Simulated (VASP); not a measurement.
# Mg32Si13Ge3 (P1) in VASP: a series of runs, part 3 of 3

VASP 6.6.1.

### Step 4. Relaxation of volume and atoms at fixed shape, PBEsol

The input, INCAR:

```
SYSTEM = Mg32Si13Ge3
ALGO = Normal ; EDIFF = 1E-7
EDIFFG = -0.03 ; ENCUT = 600
GGA = PS ; IBRION = 2
ISIF = 8 ; ISMEAR = -1
ISYM = 0 ; LASPH = .True.
LCHARG = .False. ; LREAL = Auto
LUSENCCL = .False. ; LWAVE = .False.
NELM = 60 ; NSW = 100
PREC = Accurate ; SIGMA = 0.05
```

The input, KPOINTS:

```
Automatic mesh
0
Gamma
  1 1 1
  0.25 0.25 0.25
```

The input, POSCAR:

```
Mg32Si13Ge3
1.0
   12.6642980000      0.0000000000      0.0000000000
    0.0000000000     12.6642980000      0.0000000000
    0.0000000000      0.0000000000     12.6642980000
Mg Si Ge
64 26 6
Direct
    0.3740590000      0.1264600000      0.1233670000
    0.3757540000      0.1268730000      0.6251320000
    0.3755930000      0.6259060000      0.1231500000
    0.3746370000      0.6259250000      0.6230610000
    0.8748160000      0.1252290000      0.1247670000
    0.8720940000      0.1233670000      0.6243650000
    0.8762330000      0.6255710000      0.1241210000
    0.8725520000      0.6271170000      0.6256050000
    0.1269900000      0.3723420000      0.1259660000
    0.1239670000      0.3784490000      0.6272260000
    0.1258260000      0.8724350000      0.1249170000
    0.1251390000      0.8764810000      0.6241250000
    0.6275560000      0.3769550000      0.1258810000
    0.6270420000      0.3773300000      0.6233100000
    0.6253090000      0.8746500000      0.1276210000
    0.6268190000      0.8740670000      0.6266850000
    0.1233380000      0.1233840000      0.3743310000
    0.1240850000      0.1234130000      0.8753600000
    0.1274940000      0.6273830000      0.3758450000
    0.1261510000      0.6259310000      0.8742520000
    0.6271310000      0.1238530000      0.3764890000
    0.6261910000      0.1267110000      0.8774480000
    0.6262360000      0.6245560000      0.3725340000
    0.6244960000      0.6228200000      0.8722870000
    0.1268030000      0.1255170000      0.1262010000
    0.1260230000      0.1248840000      0.6239150000
    0.1235610000      0.6241230000      0.1232720000
    0.1266550000      0.6255990000      0.6251680000
    0.6288050000      0.1242830000      0.1258800000
    0.6252050000      0.1234050000      0.6246630000
    0.6263830000      0.6264860000      0.1272420000
    0.6276970000      0.6269380000      0.6232710000
    0.3775930000      0.3748580000      0.3731990000
    0.3742350000      0.3750340000      0.8755540000
    0.3745740000      0.8761700000      0.3743920000
    0.3750890000      0.8734960000      0.8782080000
    0.8746570000      0.3749640000      0.3753670000
    0.8773280000      0.3749110000      0.8724540000
    0.8724790000      0.8766890000      0.3744990000
    0.8749570000      0.8764130000      0.8758530000
    0.3736730000      0.3791810000      0.1243150000
    0.3764320000      0.3749930000      0.6263460000
    0.3746500000      0.8779680000      0.1256270000
    0.3753690000      0.8736620000      0.6253600000
    0.8744150000      0.3737930000      0.1222340000
    0.8748950000      0.3772400000      0.6218790000
    0.8744220000      0.8728830000      0.1224120000
    0.8786540000      0.8803160000      0.6234280000
    0.3752070000      0.1250760000      0.3764330000
    0.3761460000      0.1266710000      0.8748210000
    0.3724350000      0.6240900000      0.3755590000
    0.3710760000      0.6215730000      0.8734390000
    0.8734480000      0.1245890000      0.3747920000
    0.8749110000      0.1252870000      0.8730510000
    0.8769950000      0.6244750000      0.3742430000
    0.8729930000      0.6252030000      0.8761680000
    0.1285070000      0.3743490000      0.3753960000
    0.1249750000      0.3770710000      0.8756370000
    0.1263480000      0.8751090000      0.3738920000
    0.1260630000      0.8766040000      0.8765220000
    0.6244670000      0.3751130000      0.3734660000
    0.6218320000      0.3753920000      0.8748360000
    0.6226830000      0.8735610000      0.3747550000
    0.6238880000      0.8763930000      0.8746370000
    0.0005270000      0.0007150000      0.9995400000
    0.0011090000      0.0015670000      0.5008980000
    0.0018700000      0.5010220000      0.0006680000
    0.0034500000      0.5009650000      0.4984830000
    0.4997180000      0.0043880000      0.9998790000
    0.4989170000      0.9991980000      0.5016410000
    0.5001830000      0.4974520000      0.9952710000
    0.4993280000      0.5014610000      0.5010680000
    0.2506470000      0.2510560000      0.9985930000
    0.2505080000      0.2495940000      0.5010660000
    0.2485540000      0.7492960000      0.0006100000
    0.2509070000      0.7488870000      0.5007190000
    0.7528320000      0.2507290000      0.0008770000
    0.7517200000      0.2496990000      0.5010800000
    0.7535460000      0.7532000000      0.9988570000
    0.7507830000      0.7494110000      0.5013760000
    0.2499300000      0.5004300000      0.2499660000
    0.7503130000      0.0005890000      0.2510100000
    0.9993780000      0.2474320000      0.2489650000
    0.0020350000      0.2497610000      0.7492040000
    0.0003820000      0.7516810000      0.2485790000
    0.0004670000      0.7480390000      0.7506980000
    0.4980180000      0.2489760000      0.2526390000
    0.5006860000      0.2470820000      0.7504210000
    0.4993840000      0.7474120000      0.2484500000
    0.4978280000      0.7487540000      0.7512740000
    0.2502040000      0.9986900000      0.2474720000
    0.2516530000      0.9978090000      0.7518850000
    0.2514110000      0.4997970000      0.7505850000
    0.7504710000      0.9961750000      0.7476790000
    0.7482410000      0.4989460000      0.2514970000
    0.7485960000      0.5010090000      0.7508950000
```

Potentials or basis: VASP PAW PBE potentials, release 64 (Mg, Si, Ge_d).

Started as:

```console
> cat potpaw_PBE.64/Mg/POTCAR potpaw_PBE.64/Si/POTCAR potpaw_PBE.64/Ge_d/POTCAR > POTCAR
> mpirun -np 1 vasp_std > vasp.out
```

OUTCAR:

```text
SYSTEM = Mg32Si13Ge3
   EDIFF = 1E-7
   EDIFFG = -0.03
   ENCUT = 600
   GGA = PS
   IBRION = 2
   ISIF = 8
   ISMEAR = -1
   ISYM = 0
   LASPH = .True.
   LREAL = Auto
   NELM = 60
   NSW = 100
   PREC = Accurate

 ion  position               nearest neighbor table
   1  0.374  0.126  0.123-  69 2.71  73 2.73  91 2.75  87 2.75  25 3.13  43 3.15  50 3.15  41 3.20
                            49 3.20  29 3.23
   2  0.376  0.127  0.625-  88 2.71  74 2.72  70 2.74  92 2.78  42 3.14  49 3.15  30 3.16  50 3.16
                            26 3.16  44 3.21
   3  0.376  0.626  0.123-  89 2.71  75 2.73  81 2.76  71 2.79  41 3.12  52 3.16  31 3.18  27 3.19
                            43 3.19  51 3.20
   4  0.375  0.626  0.623-  76 2.70  72 2.71  90 2.74  93 2.76  51 3.13  44 3.14  28 3.14  52 3.17
                            42 3.18  32 3.20
   5  0.875  0.125  0.125-  83 2.71  77 2.72  82 2.74  65 2.75  29 3.12  45 3.15  53 3.17  54 3.19
[... 1388 lines left out ...]

  energy without entropy =     -306.87389223  energy(sigma->0) =     -306.88005584

 E-fermi :   3.7123     XC(G=0):  -8.9732

 val. band max:        3.4456832821   @ k =  -0.2500   0.2500   0.2500
 cond. band min:       3.9598418382   @ k =   0.2500   0.2500   0.2500
 fundamental gap:      0.5141585561
 Fermi energy:         3.7122648995

 k-point     1 :       0.2500    0.2500    0.2500
  band No.  band energies     occupation
      1     -19.9772      2.00000
      2     -19.9772      2.00000
      3     -19.9769      2.00000
      4     -19.9768      2.00000
      5     -19.9767      2.00000
      6     -19.9765      2.00000
[... 681 lines left out ...]
    169       4.9287      0.00000
    170       4.9292      0.00000
 [bands above 170 left out]

------------------------ aborting loop because EDIFF is reached ----------------------------------------

  FORCE on cell =-STRESS in cart. coord.  units (eV):
  Direction    XX          YY          ZZ          XY          YZ          ZX
  --------------------------------------------------------------------------------------
  -------------------------------------------------------------------------------------
  Total       -0.2215183     -0.2131026     -0.2106096     -0.0249178     -0.0051579      0.0091730
  in kB       -0.1747141     -0.1680765     -0.1661102     -0.0196530     -0.0040681      0.0072349
  external PRESSURE =      -0.1696336 kB  Pullay stress =       0.0000000 kB
[... 111 lines left out ...]
  FREE ENERGIE OF THE ION-ELECTRON SYSTEM (eV)
  ---------------------------------------------------
  free  energy   TOTEN  =      -306.8862194387 eV

  energy  without entropy=     -306.8738922329  energy(sigma->0) =     -306.88005584

 reached required accuracy - stopping structural energy minimisation
```

OSZICAR:

```text
N       E                     dE             d eps       ncg     rms          rms(c)
DAV:   1     0.192597096626E+04    0.19260E+04   -0.11484E+05  1728   0.167E+03
DAV:   2     0.995285938751E+02   -0.18264E+04   -0.16958E+04  1656   0.303E+02
[... 89 lines left out ...]
DAV:   2    -0.306886264525E+03   -0.21128E-03   -0.45638E-03  2032   0.153E-01    0.398E-02
DAV:   3    -0.306886219719E+03    0.44806E-04   -0.32449E-04  2192   0.446E-02    0.188E-02
DAV:   4    -0.306886218582E+03    0.11365E-05   -0.65865E-05  1976   0.145E-02    0.123E-02
DAV:   5    -0.306886218394E+03    0.18769E-06   -0.12570E-05  1904   0.599E-03    0.599E-03
DAV:   6    -0.306886218908E+03   -0.51345E-06   -0.99087E-07  1992   0.241E-03    0.288E-03
DAV:   7    -0.306886219361E+03   -0.45268E-06   -0.17583E-07  1208   0.884E-04    0.918E-04
DAV:   8    -0.306886219439E+03   -0.78096E-07   -0.66557E-08  1008   0.728E-04
   8 F= -.30688622E+03 E0= -.30688006E+03  d E =-.337542E-02
```

Wall time 27 min (1 × NVIDIA H100 80GB with 1 thread of AMD EPYC 7R13 (Zen 3), shared host); peak memory 3.3 GiB.

What came out:

```
Free energy                           : -306.8862 eV
Relaxed volume                        : 21.16 Å³/atom
Relaxed cell                          : a = 12.665 Å, b = 12.665 Å, c = 12.665 Å, α = 90.00°, β = 90.00°, γ = 90.00°
Space group after relaxing (to 0.1 Å) : P4/mmm (No. 123)
Energy gained by relaxing             : 3.5 meV/atom
Ionic steps                           : 8
Pressure after relaxing               : 0.0 GPa
Largest force after relaxing          : 0.027 eV/Å
Band gap on the k mesh                : 0.51 eV
```

Forces on the atoms (eV/Å):
```
Mg  -0.002 -0.023 -0.002
Mg   0.003  0.017 -0.001
Mg   0.002 -0.001  0.003
Mg   0.006  0.005  0.000
Mg   0.009  0.006  0.003
Mg   0.000 -0.015  0.009
Mg   0.015  0.000 -0.002
Mg   0.000 -0.001  0.003
Mg   0.008 -0.002 -0.017
Mg  -0.003  0.004  0.012
Mg  -0.001  0.002 -0.006
Mg  -0.018 -0.006 -0.004
Mg   0.002  0.000  0.004
Mg  -0.005 -0.003 -0.001
Mg   0.004 -0.004 -0.003
Mg  -0.010  0.015 -0.005
Mg  -0.013 -0.002  0.001
Mg  -0.003 -0.009  0.010
Mg  -0.005  0.001  0.007
Mg   0.011  0.002 -0.005
Mg   0.007  0.018 -0.010
Mg  -0.015  0.009 -0.005
Mg  -0.009  0.005  0.007
Mg   0.006  0.002  0.000
Mg   0.000  0.015  0.001
Mg  -0.002 -0.002 -0.005
Mg  -0.001  0.016 -0.011
Mg  -0.001 -0.012  0.012
Mg  -0.019 -0.008 -0.018
Mg  -0.003  0.014 -0.008
Mg  -0.013  0.005  0.010
Mg  -0.009 -0.003 -0.001
Mg   0.009  0.002 -0.004
Mg  -0.003  0.010  0.005
Mg   0.008  0.005  0.005
Mg  -0.002 -0.004 -0.019
Mg  -0.010 -0.003  0.006
Mg   0.005  0.001  0.014
Mg   0.000 -0.008  0.009
Mg   0.010  0.004  0.005
Mg  -0.009 -0.011  0.001
Mg  -0.009 -0.002  0.009
Mg  -0.004 -0.013 -0.004
Mg  -0.003 -0.002 -0.019
Mg  -0.002  0.000  0.001
Mg  -0.008 -0.014  0.014
Mg   0.013 -0.003 -0.004
Mg  -0.002  0.003  0.007
Mg   0.012  0.007 -0.003
Mg  -0.005  0.019  0.003
Mg   0.004  0.000  0.012
Mg   0.009  0.018  0.001
Mg   0.014  0.000  0.000
Mg   0.003 -0.004  0.003
Mg   0.002  0.002 -0.007
Mg   0.016  0.003 -0.008
Mg  -0.006 -0.003 -0.006
Mg   0.004  0.009 -0.007
Mg   0.011 -0.006  0.003
Mg  -0.007  0.004 -0.003
Mg  -0.006  0.006  0.001
Mg  -0.013  0.000 -0.001
Mg   0.016  0.011 -0.002
Mg   0.007 -0.006 -0.014
Si  -0.009  0.004  0.013
Si  -0.002 -0.001 -0.005
Si  -0.007 -0.002  0.013
Si  -0.009 -0.014 -0.008
Si  -0.003 -0.010 -0.006
Si   0.003 -0.001 -0.011
Si   0.003 -0.001 -0.005
Si   0.000  0.002  0.007
Si   0.009  0.001 -0.005
Si  -0.009 -0.007 -0.005
Si   0.013 -0.005  0.009
Si   0.001 -0.004 -0.007
Si  -0.010 -0.007  0.000
Si   0.014 -0.004  0.007
Si   0.003 -0.003  0.009
Si  -0.006 -0.006 -0.003
Si  -0.003  0.014  0.000
Si   0.006  0.006 -0.001
Si  -0.011  0.000 -0.002
Si  -0.002  0.001  0.007
Si  -0.001  0.006  0.011
Si  -0.003 -0.019 -0.009
Si   0.001 -0.010  0.003
Si   0.006 -0.006  0.010
Si   0.008  0.001 -0.002
Si   0.006  0.001  0.002
Ge  -0.004 -0.011  0.006
Ge   0.003  0.002 -0.011
Ge   0.009 -0.001  0.002
Ge   0.005  0.007 -0.007
Ge  -0.007  0.007  0.000
Ge   0.000 -0.009  0.011
```

The path:
```csv
step,energy change (eV),largest force (eV/Å),pressure (GPa),volume (Å³)
1,0.0000,0.5209,0.04,2031.16
2,-0.1851,0.3008,-0.03,2032.61
3,-0.2890,0.1475,-0.11,2034.77
4,-0.3119,0.1074,0.04,2029.48
5,-0.3215,0.0617,0.22,2023.07
6,-0.3339,0.0498,-0.01,2031.03
7,-0.3341,0.0508,-0.03,2031.96
8,-0.3374,0.0274,-0.02,2031.39
```

Final structure:
```
Mg Si Ge
1.0
    12.66477    0.00000    0.00000
     0.00000   12.66477    0.00000
     0.00000    0.00000   12.66477
Mg Si Ge
64 26 6
Direct
  0.37570 0.12624 0.12484
  0.37558 0.12501 0.62486
  0.37513 0.62515 0.12480
  0.37538 0.62514 0.62447
  0.87519 0.12475 0.12487
  0.87545 0.12583 0.62433
  0.87527 0.62545 0.12452
  0.87579 0.62577 0.62455
  0.12525 0.37512 0.12533
  0.12529 0.37503 0.62435
  0.12493 0.87468 0.12479
  0.12545 0.87524 0.62476
  0.62507 0.37486 0.12444
  0.62517 0.37484 0.62449
  0.62514 0.87532 0.12525
  0.62537 0.87439 0.62496
  0.12531 0.12556 0.37512
  0.12507 0.12565 0.87497
  0.12563 0.62521 0.37452
  0.12461 0.62529 0.87511
  0.62496 0.12445 0.37531
  0.62556 0.12528 0.87547
  0.62536 0.62514 0.37473
  0.62462 0.62542 0.87500
  0.12500 0.12501 0.12447
  0.12517 0.12554 0.62473
  0.12532 0.62457 0.12510
  0.12511 0.62589 0.62443
  0.62594 0.12542 0.12562
  0.62514 0.12491 0.62494
  0.62518 0.62525 0.12435
  0.62509 0.62551 0.62439
  0.37520 0.37516 0.37486
  0.37556 0.37446 0.87487
  0.37518 0.87472 0.37517
  0.37572 0.87474 0.87602
  0.87602 0.37490 0.37481
  0.87560 0.37497 0.87451
  0.87514 0.87545 0.37457
  0.87522 0.87489 0.87500
  0.37536 0.37558 0.12486
  0.37592 0.37493 0.62443
  0.37557 0.87530 0.12489
  0.37569 0.87468 0.62533
  0.87585 0.37474 0.12441
  0.87583 0.37535 0.62392
  0.87482 0.87526 0.12490
  0.87581 0.87512 0.62438
  0.37545 0.12519 0.37531
  0.37587 0.12509 0.87534
  0.37518 0.62499 0.37456
  0.37497 0.62479 0.87505
  0.87485 0.12513 0.37470
  0.87569 0.12543 0.87489
  0.87568 0.62541 0.37512
  0.87510 0.62552 0.87523
  0.12566 0.37525 0.37497
  0.12503 0.37480 0.87526
  0.12465 0.87510 0.37502
  0.12511 0.87473 0.87535
  0.62527 0.37466 0.37492
  0.62535 0.37486 0.87500
  0.62483 0.87475 0.37502
  0.62469 0.87517 0.87554
  0.00023 0.00001 0.99974
  0.00029 0.00037 0.49983
  0.00029 0.50012 0.99975
  0.00065 0.50049 0.49973
  0.50051 0.00054 0.00042
  0.50018 0.99978 0.50020
  0.50018 0.50003 0.99985
  0.50035 0.50017 0.49957
  0.25014 0.25025 0.00003
  0.25058 0.25019 0.49999
  0.25008 0.74997 0.00003
  0.25025 0.75025 0.49986
  0.75063 0.25018 0.99990
  0.75007 0.25012 0.49965
  0.74997 0.75031 0.99985
  0.75045 0.75027 0.49972
  0.25036 0.49991 0.24989
  0.75004 0.99995 0.25010
  0.00046 0.24996 0.24992
  0.00031 0.25026 0.74954
  0.00016 0.75006 0.24967
  0.00029 0.75049 0.74998
  0.50033 0.25028 0.25002
  0.50042 0.25004 0.74983
  0.50011 0.74997 0.24982
  0.50006 0.74996 0.75009
  0.25037 0.00036 0.24977
  0.25041 0.00008 0.75041
  0.25005 0.50002 0.74969
  0.75033 0.99999 0.74994
  0.75060 0.49993 0.24968
  0.75034 0.50042 0.74947
```

Caveat: the PAW data sets were made with another functional, which shifts forces and pressure a little; a shifted mesh leaves out Γ, where band edges can lie. A k mesh can miss the band edges.

### Step 5. The runs side by side

| task | level | cell | cutoff (eV) | gap on the mesh (eV) | pressure (GPa) | largest force (eV/Å) |
| --- | --- | --- | --- | --- | --- | --- |
| single point | PBEsol | a = 12.664 Å, 96 atoms, atomic positions A | 550 | - | 0.0 | 0.01 |
| single point | r2SCAN | a = 12.664 Å, 96 atoms, atomic positions A | 520 | 0.86 | 0.0 | 0.03 |
| relaxation of volume and atoms at fixed shape | PBEsol | relaxed from a = 12.664 Å, 96 atoms, atomic positions B | 600 | 0.51 | 0.0 | 0.03 |

Alike in all rows: potentials or basis VASP PAW PBE potentials, release 64 (Mg, Si, Ge_d); no spin polarisation; k mesh 1 × 1 × 1, shifted; smearing fermi-dirac 0.05 eV.

Caveats: the PAW data sets were made with another functional, which shifts forces and pressure a little; a shifted mesh leaves out Γ, where band edges can lie (at least some runs).

Total energies depend on the potentials used, so only differences within one code and one set of settings carry meaning.
